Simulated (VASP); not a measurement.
Set up this calculation in VASP 6.6.1, as the native input.

```
Task                   : single point
Functional             : PBE
Potentials or basis    : VASP PAW PBE potentials, release 64 (Pt, Se)
Cutoff                 : 500 eV
k mesh                 : 8 × 8 × 6
Occupations            : gaussian, width 0.05 eV
Spin                   : no spin polarisation
Dipole correction      : no
Further INCAR settings : ALGO = Normal; EDIFF = 1e-06; NBANDS = 18
```

The structure of PtSe2 lies in POSCAR:

```
PtSe2
1.0
    3.7782797665      0.0000000001      0.0000000000
   -1.8891398833      3.2720862604      0.0000000000
    0.0000000000      0.0000000000      4.9176010421
Pt Se
1 2
Direct
    0.0000000000      0.0000000000      0.0000000000
    0.3333333333      0.6666666667      0.2607934296
    0.6666666667      0.3333333333      0.7392065704
```

One way to write it, as run:

INCAR

```
SYSTEM = PtSe2
PREC = Accurate ; ENCUT = 500
EDIFF = 1E-6 ; ISMEAR = 0
SIGMA = 0.05 ; LREAL = .FALSE.
LASPH = .TRUE. ; NELM = 120
ALGO = Normal ; ISIF = 2
LWAVE = .FALSE. ; LCHARG = .TRUE.
GGA = PE ; LELF = .TRUE.
LVHAR = .TRUE. ; NBANDS = 18
GGA_COMPAT = .FALSE.
```

KPOINTS

```
Automatic mesh
0
G
  8 8 6
  0 0 0
```

Potentials or basis: VASP PAW PBE potentials, release 64 (Pt, Se).

Run with:

```console
$ cat potpaw_PBE.64/Pt/POTCAR potpaw_PBE.64/Se/POTCAR > POTCAR
$ mpirun -np 1 vasp_std > vasp.out
```

Results of the run:

| Item | Value |
| --- | --- |
| Pressure | 2.7 GPa |
| Largest force | 0.007 eV/Å |
| Band gap on the k mesh | zero (bands 11 and 12 overlap by 0.67 eV) |

Caveat: spin-orbit coupling is left out, which moves the levels of the heavy elements.

Run time: 76 s on 1 thread of Intel Xeon 8481C, with other jobs on the host, peak memory 0.2 GiB.
